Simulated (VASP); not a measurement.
Mg5O, 6 atoms in the cell. The structure is hexagonal, space group P-6m2 (No. 187). The conventional cell has a = 3.125 Å, b = 3.125 Å, c = 14.824 Å, α = 90.00°, β = 90.00°, γ = 120.00°. Within 3.7 Å of Mg (site symmetry 3m) lie 3 O at 2.83 Å and 9 Mg at 3.13 to 3.19 Å. Within 4.1 Å of Mg (site symmetry 3m) lie 12 Mg at 3.13 to 3.19 Å. Mg (site symmetry -6m2) has 12 Mg at 3.13 to 3.17 Å within 4.1 Å. O (site symmetry -6m2) has 6 Mg at 2.83 Å and 6 O at 3.13 Å within 3.7 Å. The cell was generated, and may not be a known phase.

```yaml
Program: VASP 6.6.1
Task: relaxation of cell and atoms
Functional: PBE
Potentials_or_basis: VASP PAW PBE potentials, release 64 (Mg, O)
Cutoff: 600 eV
k_mesh: 6 × 6 × 1
Occupations: gaussian, width 0.2 eV
Spin: no spin polarisation
Dipole_correction: no
Further_INCAR_settings: ALGO = Normal; EDIFF = 1e-07; IBRION = 2; EDIFFG = -0.08; NSW = 36; ISIF = 3
```

Potentials or basis: VASP PAW PBE potentials, release 64 (Mg, O).

Command:

```console
$ cat potpaw_PBE.64/Mg/POTCAR potpaw_PBE.64/O/POTCAR > POTCAR
$ mpirun -np 1 vasp_std > vasp.out
```

Hardware: 1 thread of Intel Xeon 8481C, with other jobs on the host.

Task: Estimate the wall time of this run.

Result: It took 9.9 min on 1 thread of Intel Xeon 8481C, on a shared host, peak memory 0.31 GiB. Counts: scf iterations 222, k points 7, ion steps 23.
